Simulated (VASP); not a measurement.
Set up this calculation in VASP 6.6.1, as the native input.

* Task: single point
* Functional: PBE
* Potentials or basis: VASP PAW PBE potentials, release 64 (Li_sv, Ge_d, N)
* Cutoff: 750 eV
* k mesh: 3 × 3 × 2
* Occupations: gaussian, width 0.15 eV
* Spin: no spin polarisation
* Dipole correction: no
* Further INCAR settings: ALGO = Normal; EDIFF = 1e-06; NBANDS = 27

The structure of Li4GeN2 lies in POSCAR:

```
Li4GeN2
1.0
    3.9594555759      0.0000000026      0.0000000000
   -1.9797277902      3.4289891126      0.0000000000
    0.0000000000      0.0000000000      7.5337403369
Li Ge N
4 1 2
Direct
    0.3584914120      0.0000000000      0.2023253982
    0.0000000000      0.3584914120      0.2023253982
    0.6415085880      0.6415085880      0.2023253982
    0.0000000000      0.0000000000      0.5472773745
    0.0000000000      0.0000000000      0.9181420128
    0.3333333333      0.6666666667      0.3988137440
    0.6666666667      0.3333333333      0.3988137440
```

The cell was generated, and may not be a known phase.

One way to write it, as run:

INCAR

```
ALGO = Normal
EDIFF = 1E-6
ENCUT = 750
GGA = PE
GGA_COMPAT = False
ISIF = 2
ISMEAR = 0
LASPH = True
LCHARG = False
LREAL = False
LWAVE = False
NBANDS = 27
NELM = 120
PREC = Accurate
SIGMA = 0.15
```

KPOINTS

```
k-points
0
Gamma
  3 3 2
```

Potentials or basis: VASP PAW PBE potentials, release 64 (Li_sv, Ge_d, N).

Command:

```bash
$ cat potpaw_PBE.64/Li_sv/POTCAR potpaw_PBE.64/Ge_d/POTCAR potpaw_PBE.64/N/POTCAR > POTCAR
$ mpirun -np 1 vasp_std > vasp.out
```

It gave:

* Pressure: -0.1 GPa
* Largest force: 0.081 eV/Å
* Band gap on the k mesh: zero (bands 18 and 19 overlap by 0.64 eV)

Caveat: the k points lie up to 0.61 Å⁻¹ apart, too coarse for converged energies and pressures of a metal.

Run time: 51 s on 1 thread of Intel Xeon 8481C, on a shared host, peak memory 0.29 GiB.
